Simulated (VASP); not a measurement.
# CuO (C2/c) in VASP: notebook, part 2 of 2

VASP 6.6.1. The steps go on from the part before.

## Step 3: Single point, LDA+U, collinear spin, ferromagnetic start

Input file INCAR:

```
  PREC = Accurate
  ENCUT = 600
  EDIFF = 1E-6
  ISMEAR = 0
  SIGMA = 0.05
  LREAL = False
  LASPH = True
  NELM = 200
  ALGO = Normal
  ISIF = 2
  LWAVE = False
  LCHARG = False
  ISPIN = 2
  MAGMOM = 0.6 0.6 0.36 0.36
  LORBIT = 11
  NUPDOWN = 1.8
  LMAXMIX = 4
  LDAU = True
  LDAUTYPE = 2
  LDAUL = 2 -1
  LDAUU = 4 0
  LDAUJ = 0 0
  LDAUPRINT = 1
  GGA = CA
  NBANDS = 29
  GGA_COMPAT = False
```

Input file KPOINTS:

```
Automatic mesh
0
Gamma
  7 7 4
```

Input file POSCAR:

```
CuO
1.0
    2.3418496200     -1.7112997200      0.0000000000
    2.3418496200      1.7112997200      0.0000000000
   -0.8500298600      0.0000000000      5.0578691900
Cu O
2 2
Direct
    0.0000000000      0.5000000000      0.0000000000
    0.5000000000      0.0000000000      0.5000000000
    0.5816000000      0.4184000000      0.2500000000
    0.4184000000      0.5816000000      0.7500000000
```

Potentials or basis: VASP PAW LDA potentials, release 64 (Cu, O).

Launch:

```sh
> cat potpaw_LDA.64/Cu/POTCAR potpaw_LDA.64/O/POTCAR > POTCAR
> mpirun -np 1 vasp_std > vasp.out
```

OUTCAR:

```text
PREC = Accurate
   ENCUT = 600
   EDIFF = 1E-6
   ISMEAR = 0
   LREAL = False
   LASPH = True
   NELM = 200
   ISIF = 2
   ISPIN = 2
   LORBIT = 11
   NUPDOWN = 1.8
   GGA = CA

 ion  position               nearest neighbor table
   1  0.000  0.500  0.000-   3 1.95   4 1.95   4 1.96   3 1.96
   2  0.500  0.000  0.500-   4 1.95   3 1.95   4 1.96   3 1.96
   3  0.582  0.418  0.250-   2 1.95   1 1.95   2 1.96   1 1.96
   4  0.418  0.582  0.750-   1 1.95   2 1.95   2 1.96   1 1.96

  LATTYP: Found a base centered monoclinic cell.
 ALAT       =     4.6836992400
 B/A-ratio  =     0.7307470580
 C/A-ratio  =     1.0950319264
 COS(beta)  =    -0.1657365907

  Lattice vectors:

 A1 = (   2.3418496200,  -1.7112997200,   0.0000000000)
 A2 = (   2.3418496200,   1.7112997200,   0.0000000000)
 A3 = (  -0.8500298600,   0.0000000000,   5.0578691900)

Analysis of symmetry for initial positions (statically):
=====================================================================
 Subroutine PRICEL returns:
 Original cell was already a primitive cell.

 Routine SETGRP: Setting up the symmetry group for a
 base centered monoclinic supercell.

 Subroutine GETGRP returns: Found  4 space group operations
 (whereof  2 operations were pure point group operations)
 out of a pool of  4 trial point group operations.

The static configuration has the point symmetry S_2 .
 The point group associated with its full space group is C_2h.

Analysis of symmetry for dynamics (positions and initial velocities):
=====================================================================
 Subroutine PRICEL returns:
 Original cell was already a primitive cell.

 Routine SETGRP: Setting up the symmetry group for a
 base centered monoclinic supercell.

 Subroutine GETGRP returns: Found  4 space group operations
 (whereof  2 operations were pure point group operations)
 out of a pool of  4 trial point group operations.

The dynamic configuration has the point symmetry S_2 .
 The point group associated with its full space group is C_2h.

Analysis of structural, dynamic, and magnetic symmetry:
=====================================================================
 Subroutine PRICEL returns:
 Original cell was already a primitive cell.

 Routine SETGRP: Setting up the symmetry group for a
 base centered monoclinic supercell.

 Subroutine GETGRP returns: Found  4 space group operations
 (whereof  2 operations were pure point group operations)
 out of a pool of  4 trial point group operations.

The overall configuration has the point symmetry S_2 .
 The point group associated with its full space group is C_2h.

 Subroutine INISYM returns: Found  4 space group operations
 (whereof  2 operations are pure point group operations),
 and found     1 'primitive' translations

[... 172 lines left out ...]

atom =   2  type =  1  l = 2

 onsite density matrix

spin component  1

  0.9618 -0.0000 -0.0082  0.0065 -0.0017
 -0.0000  0.9828  0.0012  0.0180 -0.0049
 -0.0082  0.0012  0.9727  0.0017 -0.0019
  0.0065  0.0180  0.0017  0.9960 -0.0070
 -0.0017 -0.0049 -0.0019 -0.0070  0.9734

spin component  2

  0.9463 -0.0359 -0.0103 -0.0425  0.0144
 -0.0359  0.8146 -0.0036 -0.2120  0.0697
 -0.0103 -0.0036  0.9666 -0.0048  0.0001
 -0.0425 -0.2120 -0.0048  0.6608  0.0997
  0.0144  0.0697  0.0001  0.0997  0.9293

 occupancies and eigenvectors

  o =  0.4723  v =  0.0000  0.0000  0.0000  0.0000  0.0000  0.1202  0.5510  0.0142  0.7840 -0.2590      0.0000  0.0000  0.0000  0.0000  0.0000  0.0000  0.0000  0.0000  0.0000  0.0000
  o =  0.9470  v =  0.0000  0.0000  0.0000  0.0000  0.0000  0.8542  0.1734  0.4223 -0.2264  0.1031      0.0000  0.0000  0.0000  0.0000  0.0000  0.0000  0.0000  0.0000  0.0000  0.0000
  o =  0.9559  v =  0.8603  0.1345  0.4391 -0.2041  0.0857  0.0000  0.0000  0.0000  0.0000  0.0000      0.0000  0.0000  0.0000  0.0000  0.0000  0.0000  0.0000  0.0000  0.0000  0.0000
  o =  0.9621  v =  0.0000  0.0000  0.0000  0.0000  0.0000  0.0790  0.0368 -0.1319 -0.3416 -0.9265      0.0000  0.0000  0.0000  0.0000  0.0000  0.0000  0.0000  0.0000  0.0000  0.0000
  o =  0.9641  v =  0.0000  0.0000  0.0000  0.0000  0.0000  0.1461 -0.7868  0.3245  0.4486 -0.2304      0.0000  0.0000  0.0000  0.0000  0.0000  0.0000  0.0000  0.0000  0.0000  0.0000
  o =  0.9703  v =  0.0219 -0.6543  0.3301  0.5431  0.4092  0.0000  0.0000  0.0000  0.0000  0.0000      0.0000  0.0000  0.0000  0.0000  0.0000  0.0000  0.0000  0.0000  0.0000  0.0000
  o =  0.9715  v = -0.1503  0.4697 -0.0440 -0.0546  0.8671  0.0000  0.0000  0.0000  0.0000  0.0000      0.0000  0.0000  0.0000  0.0000  0.0000  0.0000  0.0000  0.0000  0.0000  0.0000
  o =  0.9723  v =  0.0000  0.0000  0.0000  0.0000  0.0000 -0.4778  0.2142  0.8359 -0.1270 -0.1044      0.0000  0.0000  0.0000  0.0000  0.0000  0.0000  0.0000  0.0000  0.0000  0.0000
  o =  0.9777  v = -0.4750  0.1867  0.8335 -0.1492 -0.1505  0.0000  0.0000  0.0000  0.0000  0.0000      0.0000  0.0000  0.0000  0.0000  0.0000  0.0000  0.0000  0.0000  0.0000  0.0000
  o =  1.0113  v =  0.1059  0.5462  0.0404  0.7988 -0.2251  0.0000  0.0000  0.0000  0.0000  0.0000      0.0000  0.0000  0.0000  0.0000  0.0000  0.0000  0.0000  0.0000  0.0000  0.0000

 number of electron      33.9999983 magnetization       1.8000029

 Free energy of the ion-electron system (eV)
  ---------------------------------------------------
  ext. energy  EPLUGINS =         0.00000000
  ---------------------------------------------------
  free energy    TOTEN  =       -20.53234986 eV

  energy without entropy =      -20.52942686  energy(sigma->0) =      -20.53088836

 E-fermi :   4.9366     XC(G=0): -12.4000

 val. band max:        4.9355000032   @ k =  -0.2857  -0.4286   0.2500
 cond. band min:       4.9400630714   @ k =   0.4286   0.0000   0.5000
 fundamental gap:      0.0045630682
 Fermi energy:         4.9389694129

 spin component 1

 k-point     1 :       0.0000    0.0000    0.0000
  band No.  band energies     occupation
      1     -14.3247      1.00000
      2     -12.9109      1.00000
      3      -3.2367      1.00000
      4      -1.7454      1.00000
      5      -1.3391      1.00000
      6       0.2480      1.00000
[... 1529 lines left out ...]
     28      23.3978      0.00000
     29      25.2121      0.00000

 [... further k-points ...]

------------------------ aborting loop because EDIFF is reached ----------------------------------------

  FORCE on cell =-STRESS in cart. coord.  units (eV):
  Direction    XX          YY          ZZ          XY          YZ          ZX
  --------------------------------------------------------------------------------------
  -------------------------------------------------------------------------------------
  Total       -3.1480136     -1.8816824     -3.2667354      0.0000000      0.0000000      0.5137845
  in kB     -124.4126432    -74.3659666   -129.1046458      0.0000000      0.0000000     20.3052754
  external PRESSURE =    -109.2944185 kB  Pullay stress =       0.0000000 kB

 VOLUME and BASIS-vectors are now :
 -----------------------------------------------------------------------------
  energy-cutoff  :      600.00
  volume of cell :       40.54
      direct lattice vectors                 reciprocal lattice vectors
     2.341849620 -1.711299720  0.000000000     0.213506451 -0.292175587  0.035882078
     2.341849620  1.711299720  0.000000000     0.213506451  0.292175587  0.035882078
    -0.850029860  0.000000000  5.057869190     0.000000000  0.000000000  0.197711717

 POSITION                                       TOTAL-FORCE (eV/Angst)
 -----------------------------------------------------------------------------------
      1.17092      0.85565      0.00000         0.000000      0.000000     -0.000000
      0.74591     -0.85565      2.52893         0.000000      0.000000     -0.000000
      2.12934     -0.27928      1.26447        -0.000000      0.310825      0.000000
      1.70433      0.27928      3.79340         0.000000     -0.310825     -0.000000
 -----------------------------------------------------------------------------------
    total drift:                                0.000000     -0.000000     -0.000000

  FREE ENERGIE OF THE ION-ELECTRON SYSTEM (eV)
  ---------------------------------------------------
  free  energy   TOTEN  =       -20.5323498570 eV

  energy  without entropy=      -20.5294268639  energy(sigma->0) =      -20.53088836

 total charge

# of ion       s       p       d       tot
------------------------------------------
    1        0.379   0.392   9.183   9.954
    2        0.379   0.392   9.183   9.954
    3        1.545   3.396   0.000   4.942
    4        1.545   3.396   0.000   4.942
--------------------------------------------------
tot          3.849   7.577  18.366  29.792

 magnetization (x)

# of ion       s       p       d       tot
------------------------------------------
    1       -0.002   0.005   0.569   0.572
    2       -0.002   0.005   0.569   0.572
    3        0.018   0.269   0.000   0.287
    4        0.018   0.269   0.000   0.287
--------------------------------------------------
tot          0.032   0.547   1.139   1.717
```

It took 4.1 min on 1 thread of Oxide Virtual Turin-like, shared host; peak memory 0.21 GiB.

What came out:

```yaml
Free_energy: -20.5323 eV
Pressure: -10.9 GPa
Largest_force: 0.311 eV/Å
Net_moment: 1.80 μB per cell
Site_moments: Cu +0.57; O +0.29 μB
Valence_electrons_inside_the_program's_atomic_spheres: Cu 9.95; O 4.94
```

Forces in eV/Å, atoms in the order of the input:
```
Cu   0.000  0.000  0.000
Cu   0.000  0.000  0.000
O    0.000  0.311  0.000
O    0.000 -0.311  0.000
```

Eigenvalues of the final occupation matrices:
```csv
site,spin,trace,eigenvalues
site 1 d,1,4.89,0.96 0.97 0.97 0.98 1.01
site 1 d,2,4.32,0.47 0.95 0.96 0.96 0.97
site 2 d,1,4.89,0.96 0.97 0.97 0.98 1.01
site 2 d,2,4.32,0.47 0.95 0.96 0.96 0.97
```

Caveat: the stress differs along the axes, from -13 to -7 GPa; the total moment is fixed, so each spin has its own Fermi level and the state may be an excited one. The state reached can hang on the start; a lower one may exist.

## Step 4: Single point, LDA+U, collinear spin, ferromagnetic start

Input file INCAR:

```
PREC = Accurate
ENCUT = 600
EDIFF = 1E-6
ISMEAR = 0
SIGMA = 0.05
LREAL = F
LASPH = T
NELM = 200
ALGO = Normal
ISIF = 2
LWAVE = F
LCHARG = T
ISPIN = 2
MAGMOM = 0.69 0.69 0.45 0.45
LORBIT = 11
NUPDOWN = 2.2
LMAXMIX = 4
LDAU = T
LDAUTYPE = 2
LDAUL = 2 -1
LDAUU = 4 0
LDAUJ = 0 0
LDAUPRINT = 1
GGA = CA
LELF = T
LVHAR = T
NBANDS = 29
GGA_COMPAT = F
```

Input file KPOINTS:

```
regular mesh
0
Gamma
  7 7 4
```

POSCAR is that of step 3.

Launch:

```sh
> cat potpaw_LDA.64/Cu/POTCAR potpaw_LDA.64/O/POTCAR > POTCAR
> mpirun -np 1 vasp_std > vasp.out
```

Wall time 3.6 min (1 thread of Oxide Virtual Turin-like, shared host); peak memory 0.21 GiB.

Results (log left out):

| Quantity | Value |
| --- | --- |
| Free energy | -20.0940 eV |
| Pressure | -8.6 GPa |
| Largest force | 0.226 eV/Å |
| Net moment | 2.20 μB per cell |
| Site moments | Cu +0.66; O +0.37 μB |
| Valence electrons inside the program's atomic spheres | Cu 9.94; O 4.95 |

Forces on the atoms (eV/Å):
```
Cu   0.000  0.000  0.000
Cu   0.000  0.000  0.000
O    0.000  0.226  0.000
O    0.000 -0.226  0.000
```

Stress tensor (GPa, compression positive):
```
-10.18   0.00   1.95
  0.00  -5.59   0.00
  1.95   0.00  -9.91
```

Eigenvalues of the final occupation matrices:
| site | spin | trace | eigenvalues |
| --- | --- | --- | --- |
| site 1 d | 1 | 4.91 | 0.96 0.97 0.97 0.98 1.03 |
| site 1 d | 2 | 4.26 | 0.44 0.94 0.95 0.96 0.97 |
| site 2 d | 1 | 4.91 | 0.96 0.97 0.97 0.98 1.03 |
| site 2 d | 2 | 4.26 | 0.44 0.94 0.95 0.96 0.97 |

Caveat: the cell stands under tension; the total moment is fixed, so each spin has its own Fermi level and the state may be an excited one. The state reached can hang on the start; a lower one may exist.

## Step 5: Single point, LDA+U, collinear spin

Input file INCAR:

```
SYSTEM = CuO
PREC     = Accurate       ! precision mode
ENCUT    = 600            ! plane-wave cutoff, eV
EDIFF    = 1E-6           ! SCF threshold, eV
ISMEAR   = 0              ! smearing method
SIGMA    = 0.05           ! smearing width, eV
LREAL    = .False.        ! projectors in reciprocal space
LASPH    = .True.         ! aspherical terms in the spheres
NELM     = 200            ! most SCF steps
ALGO     = Normal         ! electronic algorithm
ISIF     = 2              ! what is computed and relaxed
LWAVE    = .False.        ! write WAVECAR
LCHARG   = .False.        ! write CHGCAR
ISPIN    = 2              ! spin polarisation
MAGMOM   = 0.46 -0.46 0 0 ! initial moments
LORBIT   = 11             ! projections on sites
LMAXMIX  = 4              ! l up to which the mixer works
LDAU     = .True.         ! DFT+U
LDAUTYPE = 2            
LDAUL    = 2 -1           ! shell
LDAUU    = 4 0            ! U, eV
LDAUJ    = 0 0          
LDAUPRINT= 1            
GGA      = CA             ! functional
NBANDS   = 29             ! bands
GGA_COMPAT= .False.
```

Input file KPOINTS:

```
regular mesh
0
Gamma
  7 7 4
  0 0 0
```

POSCAR is that of step 4.

Potentials or basis: VASP PAW LDA potentials, release 64 (Cu, O).

Launch:

```sh
> cat potpaw_LDA.64/Cu/POTCAR potpaw_LDA.64/O/POTCAR > POTCAR
> mpirun -np 1 vasp_std > vasp.out
```

OUTCAR:

```text
SYSTEM = CuO
   PREC = Accurate
   ENCUT = 600
   EDIFF = 1E-6
   ISMEAR = 0
   LREAL = .False.
   LASPH = .True.
   NELM = 200
   ISIF = 2
   ISPIN = 2
   LORBIT = 11
   GGA = CA

 ion  position               nearest neighbor table
   1  0.000  0.500  0.000-   3 1.95   4 1.95   4 1.96   3 1.96
   2  0.500  0.000  0.500-   4 1.95   3 1.95   4 1.96   3 1.96
   3  0.582  0.418  0.250-   2 1.95   1 1.95   2 1.96   1 1.96
   4  0.418  0.582  0.750-   1 1.95   2 1.95   2 1.96   1 1.96

  LATTYP: Found a base centered monoclinic cell.
 ALAT       =     4.6836992400
 B/A-ratio  =     0.7307470580
 C/A-ratio  =     1.0950319264
 COS(beta)  =    -0.1657365907

  Lattice vectors:

[... 1837 lines left out ...]
     2.341849620 -1.711299720  0.000000000     0.213506451 -0.292175587  0.035882078
     2.341849620  1.711299720  0.000000000     0.213506451  0.292175587  0.035882078
    -0.850029860  0.000000000  5.057869190     0.000000000  0.000000000  0.197711717

 POSITION                                       TOTAL-FORCE (eV/Angst)
 -----------------------------------------------------------------------------------
      1.17092      0.85565      0.00000        -0.000000      0.000000      0.000000
      0.74591     -0.85565      2.52893        -0.000000      0.000000      0.000000
      2.12934     -0.27928      1.26447         0.000000      0.268296     -0.000000
      1.70433      0.27928      3.79340         0.000000     -0.268296      0.000000
 -----------------------------------------------------------------------------------
    total drift:                                0.000000      0.000000     -0.000000

  FREE ENERGIE OF THE ION-ELECTRON SYSTEM (eV)
  ---------------------------------------------------
  free  energy   TOTEN  =       -20.6803130339 eV

  energy  without entropy=      -20.6803104636  energy(sigma->0) =      -20.68031175

 total charge

# of ion       s       p       d       tot
------------------------------------------
    1        0.380   0.393   9.186   9.958
    2        0.380   0.393   9.186   9.958
    3        1.548   3.391   0.000   4.939
    4        1.548   3.391   0.000   4.939
--------------------------------------------------
tot          3.856   7.567  18.371  29.794

 magnetization (x)

# of ion       s       p       d       tot
------------------------------------------
    1       -0.005  -0.006   0.520   0.509
    2        0.005   0.006  -0.520  -0.509
    3        0.000   0.000   0.000   0.000
    4        0.000   0.000   0.000   0.000
--------------------------------------------------
tot          0.000   0.000   0.000   0.000
```

OSZICAR:

```text
N       E                     dE             d eps       ncg     rms          rms(c)
DAV:   1     0.310236407110E+03    0.31024E+03   -0.17382E+04  7858   0.215E+03
DAV:   2     0.181566537462E+02   -0.29208E+03   -0.26273E+03  7036   0.403E+02
DAV:   3    -0.231494435053E+02   -0.41306E+02   -0.38680E+02  7756   0.151E+02
DAV:   4    -0.244999647083E+02   -0.13505E+01   -0.13420E+01  8476   0.305E+01
DAV:   5    -0.245215064005E+02   -0.21542E-01   -0.21540E-01  8152   0.366E+00    0.151E+01
DAV:   6    -0.218124650966E+02    0.27090E+01   -0.21650E+01  9852   0.127E+02    0.966E+00
DAV:   7    -0.205946807577E+02    0.12178E+01   -0.49211E+00  8711   0.783E+01    0.252E+00
DAV:   8    -0.207025971290E+02   -0.10792E+00   -0.85834E-01 10058   0.880E+00    0.216E+00
DAV:   9    -0.206690185477E+02    0.33579E-01   -0.14077E-01 10332   0.169E+01    0.119E+00
DAV:  10    -0.206777659219E+02   -0.87474E-02   -0.45665E-02 10835   0.329E+00    0.932E-01
DAV:  11    -0.206799439894E+02   -0.21781E-02   -0.13109E-02 10291   0.524E+00    0.162E-01
DAV:  12    -0.206802992183E+02   -0.35523E-03   -0.34814E-03 10763   0.926E-01    0.460E-02
DAV:  13    -0.206803109896E+02   -0.11771E-04   -0.19249E-04 10363   0.140E-01    0.286E-02
DAV:  14    -0.206803091950E+02    0.17946E-05   -0.19386E-05 10645   0.815E-02    0.147E-02
DAV:  15    -0.206803125644E+02   -0.33694E-05   -0.41429E-06  5141   0.711E-02    0.643E-03
DAV:  16    -0.206803130339E+02   -0.46949E-06   -0.16894E-06  4039   0.440E-02
   1 F= -.20680313E+02 E0= -.20680312E+02  d E =-.257027E-05  mag=     0.0000
```

Run time: 3.1 min. Hardware: 1 thread of Oxide Virtual Turin-like, shared host; peak memory 0.21 GiB.

Results:

* Free energy: -20.6803 eV
* Pressure: -11.6 GPa
* Largest force: 0.268 eV/Å
* Band gap on the k mesh: 0.23 eV (least direct gap 0.66 eV)
* Net moment: 0.00 μB per cell
* Site moments: Cu +0.51, -0.51; O +0.00 μB
* Valence electrons inside the program's atomic spheres: Cu 9.96; O 4.94

Forces in eV/Å, atoms in the order of the input:
```
Cu   0.000  0.000  0.000
Cu   0.000  0.000  0.000
O    0.000  0.268  0.000
O    0.000 -0.268  0.000
```

Eigenvalues of the final occupation matrices:
```
    site  spin  trace               eigenvalues
site 1 d     1   4.86  0.95 0.97 0.97 0.97 1.00
site 1 d     2   4.34  0.48 0.95 0.97 0.97 0.98
site 2 d     1   4.34  0.48 0.95 0.97 0.97 0.98
site 2 d     2   4.86  0.95 0.97 0.97 0.97 1.00
```

Caveat: the stress differs along the axes, from -14 to -8 GPa; semilocal functionals underestimate gaps, and a narrow one can read as zero. A k mesh can miss the band edges.

## Step 6: The runs side by side

```csv
spin,fixed moment (μB),pressure (GPa),moment (μB),largest force (eV/Å)
"collinear, ferromagnetic start",2.0,-10.7,2.00,0.28
"collinear, ferromagnetic start",1.8,-10.9,1.80,0.31
"collinear, ferromagnetic start",2.2,-8.6,2.20,0.23
collinear,-,-11.6,0.00,0.27
```

Alike in all rows: task single point; level LDA+U; potentials or basis VASP PAW LDA potentials, release 64 (Cu, O); Cu d U = 4.0 eV; cell as given; k mesh 7 × 7 × 4; cutoff (eV) 600; smearing gaussian 0.05 eV.

Caveats: the total moment is fixed, so each spin has its own Fermi level and the state may be an excited one (at least some runs); the stress differs along the axes, from -13 to -7 GPa (at least some runs); the cell stands under tension (at least some runs); the stress differs along the axes, from -14 to -8 GPa (at least some runs); semilocal functionals underestimate gaps, and a narrow one can read as zero (at least some runs).

Absolute energies hang on the potentials; compare differences alone.
